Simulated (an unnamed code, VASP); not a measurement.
# In2GaN3 in VASP and in the unnamed code

POSCAR

```
In2GaN3
1.0
   -1.6662198491      1.6662198491      7.1535548506
    1.6662198491     -1.6662198491      7.1535548506
    1.6662198491      1.6662198491     -7.1535548506
Ga N In
1 3 2
Direct
    0.0000000000      0.0000000000      0.0000000000
    0.4296274191      0.9296274191      0.5000000000
    0.7500000000      0.2500000000      0.5000000000
    0.0703725809      0.5703725809      0.5000000000
    0.3395418763      0.3395418763      0.0000000000
    0.6604581237      0.6604581237      0.0000000000
```

File INCAR.step1:

```
SYSTEM = In2GaN3
  ALGO = Normal
  EDIFF = 1E-4
  ENCUT = 520
  GGA = PE
  ISMEAR = -1
  LASPH = .True.
  LCHARG = .False.
  LREAL = .False.
  LWAVE = .True.
  NBANDS = 36
  NELM = 60
  PREC = Accurate
  SIGMA = 0.02
```

The input INCAR.step2:

```
SYSTEM = In2GaN3
  ALGO = Normal
  EDIFF = 1E-6
  ENCUT = 520
  ISIF = 2
  ISMEAR = -1
  ISTART = 1
  LASPH = .True.
  LCHARG = .False.
  LMIXTAU = .True.
  LREAL = .False.
  LWAVE = .False.
  METAGGA = R2SCAN
  NBANDS = 36
  NELM = 60
  PREC = Accurate
  SIGMA = 0.02
```

KPOINTS

```
k-points
0
Gamma
  8 8 8
  0 0 0
```

Input for the unnamed code:

```yaml
crystal:
  lattice:
    - [-1.6662198491, 1.6662198491, 7.1535548506]
    - [1.6662198491, -1.6662198491, 7.1535548506]
    - [1.6662198491, 1.6662198491, -7.1535548506]
  atoms:
    - { symbol: Ga, position: [0.0, 0.0, 0.0] }
    - { symbol: "N", position: [0.4296274191, 0.9296274191, 0.5] }
    - { symbol: In, position: [0.3395418763, 0.3395418763, 0.0] }
    - { symbol: "N", position: [0.75, 0.25, 0.5] }
    - { symbol: In, position: [0.6604581237, 0.6604581237, 0.0] }
    - { symbol: "N", position: [0.0703725809, 0.5703725809, 0.5] }
kpoints:
  mp_grid: { grid: [8, 8, 8] }
hamiltonian:
  xc: r2scan
scf:
  occupations: { method: fermi_dirac, width: 0.02 }
  n_extra_bands: 5
output:
  forces: true
  stress: true
  eigenvalues: true
```

Alike in both runs: task single point; functional r2SCAN; k mesh 8 × 8 × 8; occupations fermi-dirac, width 0.02 eV; no spin polarisation.

|  | VASP | unnamed code |
| --- | --- | --- |
| version | VASP 6.6.1 | unnamed code |
| potentials or method | VASP PAW PBE potentials, release 64 (Ga_d, N, In_d) | plane waves, PAW |
| plane-wave cutoff (eV) | 520 | 500 |
| valence electrons in the cell | 54 | 54 |

The unnamed code gave:

```
pressure (GPa)                     : 11.1
rms of the force components (eV/Å) : 0.035
```

Estimate VASP's values.

pressure (GPa): 11.8; rms of the force components (eV/Å): 0.027.

VASP's potentials were made for PBE, not for r2SCAN. With one functional, cell and mesh, what is left measures potentials, basis and numerics.

Cost of the runs:

- unnamed code: 14 s of wall time on 2 threads of an Arm Neoverse V2, started by `dft run input.yaml --threads 2 --pin off --max-ram 3686MiB --backend cpu --events-out ev --progress --plain --runs-dir out`.

Each run was timed once on a host shared with other jobs, which can slow it. A time includes anything else that the run computed. The unnamed code was a development build.
